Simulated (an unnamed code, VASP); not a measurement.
Yb in VASP and in the unnamed code

Contents of INCAR:

```
SYSTEM = Yb
PREC = Accurate
ENCUT = 520
EDIFF = 1E-6
ISMEAR = -1
SIGMA = 0.05
LREAL = .FALSE.
LASPH = .TRUE.
NELM = 150
ALGO = Normal
ISIF = 2
LWAVE = .FALSE.
LCHARG = .FALSE.
ISPIN = 2
MAGMOM = 1
LORBIT = 11
NUPDOWN = 1.0
LMAXMIX = 6
GGA = PS
NBANDS = 22
```

File KPOINTS:

```
regular mesh
0
G
  7 7 7
  0 0 0
```

POSCAR

```
Yb
1.0
    0.0000000000      2.7431000000      2.7431000000
    2.7431000000      0.0000000000      2.7431000000
    2.7431000000      2.7431000000      0.0000000000
Yb
1
Direct
    0.0000000000      0.0000000000      0.0000000000
```

The input input.yaml:

```yaml
crystal:
  lattice:
    - [0.0, 2.7431, 2.7431]
    - [2.7431, 0.0, 2.7431]
    - [2.7431, 2.7431, 0.0]
  atoms:
    - { symbol: Yb, position: [0.0, 0.0, 0.0], spin: 1.0 }
hamiltonian:
  xc: pbesol
  pseudopotentials: { kind: paw }
magnetization:
  spin_polarized: true
  initial_magnetization: 1.0
  spin_locking: { lock_magnetization: hard }
kpoints:
  mp_grid: { grid: [7, 7, 7] }
scf:
  occupations: { method: fermi_dirac, width: 0.05 }
  lower_state_search: "off"
output:
  forces: true
  stress: true
  eigenvalues: true
```

Alike in both runs: task single point; functional PBEsol; k mesh 7 × 7 × 7; occupations fermi-dirac, width 0.05 eV; collinear spin; fixed moment 1 μB.

|  | VASP | unnamed code |
| --- | --- | --- |
| version | VASP 6.6.1 | unnamed code |
| potentials or method | VASP PAW PBE potentials, release 64 (Yb) | unnamed-code PAW |
| plane-wave cutoff (eV) | 520 | 420 |
| valence electrons in the cell | 24 | 24 |

VASP gave:

| Property | Result |
| --- | --- |
| pressure (GPa) | -3.7 |
| net moment per atom (μB) | 1.00 |
| size of the moment on the site where the two differ most (μB) | 0.46 |

Which values does the unnamed code return?

Pressure (GPa): -3.3; net moment per atom (μB): 1.00; size of the moment on the site where the two differ most (μB): 0.64.

VASP's potentials were made for PBE, not for PBEsol. Site moments also hang on the region over which each program counts them. The functional is the same, so the differences come from potentials, cutoffs and numerics.

Neither program's run includes spin-orbit coupling.

Run times:

|  | VASP | unnamed code |
| --- | --- | --- |
| wall time | not given | 1.1 s |
| run on | 1 core | 2 threads |
| processor | virtual AMD Turin | Intel Xeon Platinum 8488C (Sapphire Rapids) |
| launch command | `mpirun -np 1 vasp_std > vasp.out` | `dft run input.yaml --threads 2 --pin off --max-ram 5632MiB --backend cpu --events-out ev --progress --plain --runs-dir out` |

Each run was timed once on a shared host, so it is rough. A run may also have computed things that aren't shown. The unnamed code was a development build.
